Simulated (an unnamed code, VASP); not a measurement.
HfH3Cl in VASP and in the unnamed code

```
Hf H Cl
1.0
     3.43889    0.00000    0.00000
    -1.71945    2.97817    0.00000
     0.00000    0.00000   11.98788
Hf H Cl
2 6 2
Direct
  0.33333 0.66667 0.13993
  0.66667 0.33333 0.86007
  0.33333 0.66667 0.95992
  0.33333 0.66667 0.80481
  0.00000 0.00000 0.86970
  0.66667 0.33333 0.04008
  0.66667 0.33333 0.19519
  0.00000 0.00000 0.13030
  0.33333 0.66667 0.33542
  0.66667 0.33333 0.66458
```

Alike in both runs: functional PBE; k mesh 12 × 12 × 4; occupations gaussian, width 0.1 eV; no spin polarisation.

The unnamed code relaxed the structure, and its values are those at the end. VASP's run is a single point on that final structure, the one shown.

|  | VASP | unnamed code |
| --- | --- | --- |
| version | VASP 6.6.1 | unnamed code |
| potentials or method | VASP PAW PBE potentials, release 64 (Hf_pv, H, Cl) | scalar-relativistic, plane waves, PAW |
| plane-wave cutoff (eV) | 520 | 420 |
| valence electrons in the cell | 40 | 72 |

|  | VASP | unnamed code | unnamed code less VASP |
| --- | --- | --- | --- |
| gap on the k mesh at the Fermi level (eV) | none | none | - |
| pressure (GPa) | -0.6 | 0.0 | +0.65 |
| rms of the force components (eV/Å) | 0.035 | 0.000 | -0.0349 |

A gap of «none» marks a metal or a gap that the smearing closes. With one functional, cell and mesh, what is left measures potentials, basis and numerics. VASP's potentials hold 40 valence electrons a cell and the unnamed code's 72, so a difference there can come from the potentials and not from the codes.

Neither program's run includes spin-orbit coupling.

Run times:

- unnamed code: 26 s of wall time on 1 thread of an Intel Xeon 6975P-C (Granite Rapids), started by `dft run input.yaml --threads 1 --pin off --max-ram 2560MiB --backend cpu --events-out ev --progress --plain --runs-dir out`.

Each run was timed once on a host shared with other jobs, which can slow it. The unnamed code's time covers its whole relaxation, of 2 steps. The unnamed code was a development build. These times show the scale of the cost.
